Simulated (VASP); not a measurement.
Write the native input for VASP 6.6.1 that does the following.

* Task: single point
* Functional: LDA
* Potentials or basis: VASP PAW LDA potentials, release 64 (Ta_pv)
* Cutoff: 500 eV
* k mesh: 16 × 16 × 16
* Occupations: fermi-dirac, width 0.1 eV
* Spin: no spin polarisation
* Dipole correction: no
* Further INCAR settings: ALGO = Normal; EDIFF = 1e-06; NBANDS = 12

The structure of Ta lies in POSCAR:

```
Ta
1.0
    0.0000000000      1.8391879674      1.8391879674
    1.8391879674      0.0000000000      1.8391879674
    1.8391879674      1.8391879674      0.0000000000
Ta
1
Direct
    0.0000000000      0.0000000000      0.0000000000
```

This isn't the form of Ta at room conditions, which is bcc.

One way to write it, as run:

INCAR

```
SYSTEM = Ta
ALGO = Normal
EDIFF = 1E-6
ENCUT = 500
GGA_COMPAT = .FALSE.
ISIF = 2
ISMEAR = -1
LASPH = .TRUE.
LCHARG = .FALSE.
LREAL = .FALSE.
LWAVE = .FALSE.
NBANDS = 12
NELM = 120
PREC = Accurate
SIGMA = 0.1
```

KPOINTS

```
k-points
0
G
  16 16 16
  0 0 0
```

Potentials or basis: VASP PAW LDA potentials, release 64 (Ta_pv).

Run with:

```bash
$ cat potpaw_LDA.64/Ta_pv/POTCAR > POTCAR
$ mpirun -np 1 vasp_std > vasp.out
```

Results of the run:

| Item | Value |
| --- | --- |
| Pressure | 144.2 GPa |
| Band gap on the k mesh | zero (an odd number of electrons rules out a gap without spin polarisation) |

Caveat: the cell stands under pressure; spin-orbit coupling is left out, which moves the levels of the heavy elements.

Run time: 32 s on 1 thread of Intel Xeon 8481C (shared host), peak memory 0.13 GiB.
